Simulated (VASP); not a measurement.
Wanted: the native input for a VASP 6.6.1 run.

```yaml
Task: single point
Functional: PBE
Potentials_or_basis: VASP PAW PBE potentials, release 64 (Pt, Se)
Cutoff: 520 eV
k_mesh: 12 × 12 × 1
Occupations: fermi-dirac, width 0.02 eV
Spin: no spin polarisation
Dipole_correction: yes
Further_INCAR_settings: ALGO = Normal; EDIFF = 1e-06; NBANDS = 18
```

The structure of PtSe2 lies in POSCAR:

```
PtSe2
1.0
    3.5546756779      0.0000000000      0.0000000000
   -1.7773378389      3.0784394393      0.0000000000
    0.0000000000      0.0000000000     30.0620632936
Pt Se
1 2
Direct
    0.0000000000      0.0000000000      0.2993806484
    0.3333333333      0.6666666667      0.3459957337
    0.6666666667      0.3333333333      0.2527655630
```

This cell differs from its parent crystal: strain -4.0%.

These files were run (other wordings do the same):

INCAR

```
SYSTEM = PtSe2
ALGO = Normal
DIPOL = 0.5 0.5 0.299
EDIFF = 1E-6
ENCUT = 520
GGA = PE
IDIPOL = 3
ISIF = 2
ISMEAR = -1
LASPH = .TRUE.
LCHARG = .FALSE.
LDIPOL = .TRUE.
LREAL = .FALSE.
LWAVE = .FALSE.
NBANDS = 18
NELM = 60
PREC = Accurate
SIGMA = 0.02
```

KPOINTS

```
k-points
0
G
  12 12 1
  0 0 0
```

Potentials or basis: VASP PAW PBE potentials, release 64 (Pt, Se).

The run is started by

```sh
$ cat potpaw_PBE.64/Pt/POTCAR potpaw_PBE.64/Se/POTCAR > POTCAR
$ mpirun -np 1 vasp_std > vasp.out
```

It gave:

| Property | Result |
| --- | --- |
| Largest force | 0.255 eV/Å |
| Band gap on the k mesh | 1.05 eV, indirect (least direct gap 1.47 eV) |

Caveat: the cell differs from its parent crystal (strain -4.0%); spin-orbit coupling is left out, which moves the levels of the heavy elements.

Wall time 2.2 min on 1 thread of AMD EPYC 9R45 96-Core Processor (Zen 5), on a shared host, peak memory 0.46 GiB.
